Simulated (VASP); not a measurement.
**Si (a cell with a defect): relaxation of the atoms with PBEsol**

The system is Si (a cell with a defect).

```
CELL_PARAMETERS angstrom
0.00000 5.43000 5.43000
5.43000 0.00000 5.43000
5.43000 5.43000 0.00000
ATOMIC_POSITIONS crystal
Si 0.00000 0.00000 0.00000
Si 0.12500 0.12500 0.12500
Si 0.00000 0.00000 0.50000
Si 0.12500 0.12500 0.62500
Si 0.00000 0.50000 0.00000
Si 0.12500 0.62500 0.12500
Si 0.00000 0.50000 0.50000
Si 0.12500 0.62500 0.62500
Si 0.50000 0.00000 0.00000
Si 0.62500 0.12500 0.12500
Si 0.50000 0.00000 0.50000
Si 0.62500 0.12500 0.62500
Si 0.50000 0.50000 0.00000
Si 0.62500 0.62500 0.12500
Si 0.50000 0.50000 0.50000
Si 0.62500 0.62500 0.62500
Si 0.36925 0.87227 0.88152
```

```json
{
  "Program": "VASP 6.6.1",
  "Task": "relaxation of the atoms",
  "Functional": "PBEsol",
  "Potentials or basis": "VASP PAW PBE potentials, release 64 (Si)",
  "Cutoff": "520 eV",
  "k mesh": "2 × 2 × 2",
  "Occupations": "fermi-dirac, width 0.02 eV",
  "Spin": "no spin polarisation",
  "Dipole correction": "no",
  "Further INCAR settings": "LREAL = Auto; ALGO = Normal; EDIFF = 1e-07; IBRION = 2; EDIFFG = -0.08; NSW = 45"
}
```

```
Energy gained by relaxing    : 7.5 meV/atom
Ionic steps                  : 4
Pressure after relaxing      : 3.5 GPa
Largest force after relaxing : 0.072 eV/Å
Band gap on the k mesh       : zero (bands 34 and 35 overlap by 0.25 eV)
```

Forces on the atoms (eV/Å):
```
Si  -0.001  0.009 -0.006
Si   0.020 -0.003 -0.008
Si  -0.013  0.008 -0.003
Si   0.009 -0.028 -0.012
Si  -0.010 -0.007  0.015
Si   0.003  0.000 -0.015
Si   0.005  0.007  0.016
Si   0.001  0.000 -0.003
Si  -0.018 -0.022 -0.038
Si  -0.004  0.008  0.012
Si   0.031  0.026 -0.038
Si   0.006  0.004  0.034
Si   0.023 -0.016  0.003
Si   0.000  0.023 -0.007
Si   0.007 -0.010 -0.004
Si  -0.030  0.006 -0.011
Si  -0.029 -0.006  0.065
```

Step by step:
```tsv
step	energy change (eV)	largest force (eV/Å)	pressure (GPa)
1	0.0000	1.0947	3.99
2	-0.1232	0.1385	3.51
3	-0.1241	0.1656	3.47
4	-0.1271	0.0717	3.48
```

Final structure:
```
Si
1.0
     0.00000    5.43000    5.43000
     5.43000    0.00000    5.43000
     5.43000    5.43000    0.00000
Si
17
Direct
  0.99190 0.00293 0.00247
  0.12217 0.12784 0.12785
  0.00021 0.99869 0.50064
  0.12233 0.12772 0.62222
  0.00036 0.50047 0.99853
  0.12203 0.62204 0.12797
  0.00028 0.50038 0.50073
  0.12508 0.62504 0.62490
  0.50238 0.00226 0.00190
  0.62364 0.12441 0.12646
  0.50195 0.00186 0.49447
  0.62755 0.12755 0.62241
  0.50280 0.49248 0.00225
  0.62777 0.62223 0.12779
  0.49873 0.50027 0.50058
  0.62765 0.62240 0.62229
  0.37239 0.87371 0.87805
```

Levels at points of the mesh, in eV from the Fermi level:
```
           k point  band 32  band 33  band 34  band 35  band 36  band 37
(0.00, 0.00, 0.00)    -0.76    -0.76    -0.24    -0.23    -0.23     0.04
(0.50, 0.00, 0.00)    -1.35    -1.35    -0.32     0.51     0.53     0.88
(0.00, 0.50, 0.00)    -1.35    -1.35    -0.32     0.51     0.53     0.88
(0.00, 0.00, 0.50)    -1.35    -1.34    -0.31     0.51     0.52     0.88
(0.50, 0.50, 0.50)    -1.35    -1.35    -0.32     0.50     0.53     0.88
(0.50, 0.50, 0.00)    -1.81    -0.96     0.02     0.72     1.05     1.06
(0.00, 0.50, 0.50)    -1.81    -0.96     0.02     0.72     1.05     1.05
(0.50, 0.00, 0.50)    -1.81    -0.96     0.02     0.72     1.05     1.05
```

It took 10 min on 1 thread of AMD EPYC 9R14 (Zen 4) (shared host), peak memory 0.49 GiB.

Caveat: the k points lie up to 0.50 Å⁻¹ apart; the PAW data sets were made with another functional, which shifts forces and pressure a little; the relaxation stopped at a loose force limit of 0.08 eV/Å, so its end isn't a converged minimum.
